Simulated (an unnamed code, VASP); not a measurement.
## CaGe2N3: VASP beside the unnamed code

```
Ca Ge N
1.0
     3.81229    0.00000    0.00000
    -1.90615    3.30154    0.00000
     0.00000    0.00000    9.26476
Ca Ge N
1 2 3
Cartesian
  0.0000 2.2010 6.1528
  0.0000 0.0000 9.2357
  1.9061 1.1005 3.1282
  0.0000 0.0000 2.3196
  1.9061 1.1005 5.4855
  0.0000 2.2010 8.4210
```

Change from the starting cell: species swapped into the MnCd2Te3 type (P3m1, No. 156).

Alike in both runs: task relaxation of cell and atoms; functional PBE; k mesh 5 × 5 × 2; occupations gaussian, width 0.2 eV; no spin polarisation.

|  | VASP | unnamed code |
| --- | --- | --- |
| version | VASP 6.6.1 | unnamed code |
| potentials or method | VASP PAW PBE potentials, release 64 (Ca_sv, Ge_d, N), cutoff 600 eV | scalar-relativistic, plane waves, PAW |
| valence electrons in the cell | 53 | 53 |

|  | VASP | unnamed code | unnamed code less VASP |
| --- | --- | --- | --- |
| gap on the k mesh at the Fermi level, each at its own relaxed structure (eV) | none | none | - |
| relaxed volume (Å³/atom) | 14.40 | 14.48 | +0.083 |
| relaxed cell length with the largest relative difference (Å) | 8.486 | 8.527 | +0.0412 |

A gap of «none» marks a metal or a gap that the smearing closes.

The k mesh is coarse, so the values compare programs but aren't converged. Noted on VASP's run: the volume moved by over 15 %.

Time and hardware:

- unnamed code: 26 s of wall time on 1 thread of an Intel Xeon Platinum 8488C (Sapphire Rapids), started by `dft run input.yaml --threads 1 --pin off --max-ram 2560MiB --backend cpu --events-out ev --progress --plain --runs-dir out`.

Each run was timed once on a shared host, so it is rough. The unnamed code's time covers its whole relaxation, of 9 steps. The unnamed code was a development build. These times show the scale of the cost.
